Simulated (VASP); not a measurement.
A run of VASP 6.6.1 is set up as follows.

INCAR

```
ALGO = Normal
EDIFF = 1E-6
ENCUT = 520
GGA = PE
ISIF = 2
ISMEAR = 0
ISPIN = 2
LASPH = True
LCHARG = False
LMAXMIX = 6
LORBIT = 11
LREAL = False
LWAVE = False
MAGMOM = 0 3.73 0
NBANDS = 25
NELM = 150
PREC = Accurate
SIGMA = 0.05
```

Contents of KPOINTS:

```
k-points
0
Gamma
  6 6 4
```

File POSCAR:

```
AcMnSi
1.0
    4.3524242351     -0.0000000001      0.0000000000
   -2.1762121175      3.7693099556      0.0000000000
    0.0000000000      0.0000000000      4.5723578294
Ac Mn Si
1 1 1
Direct
    0.0000000000      0.0000000000      0.0000000000
    0.6666666667      0.3333333333      0.5000000000
    0.3333333333      0.6666666667      0.5000000000
```

Potentials or basis: VASP PAW PBE potentials, release 64 (Ac, Mn_pv, Si).

Command:

```bash
$ cat potpaw_PBE.64/Ac/POTCAR potpaw_PBE.64/Mn_pv/POTCAR potpaw_PBE.64/Si/POTCAR > POTCAR
$ mpirun -np 1 vasp_std > vasp.out
```

(1) What does it give for the site moments?

(2) What does it give for the pressure?

Answers

(1) Ac -0.04; Mn +3.48; Si -0.04 μB.

(2) -0.6 GPa.

Cost: the PBE single point behind this (3 atoms in its input) took 60 s of wall time on one MPI rank of AMD EPYC 9R45 (Zen 5). The host was shared with other jobs, which can slow a run.
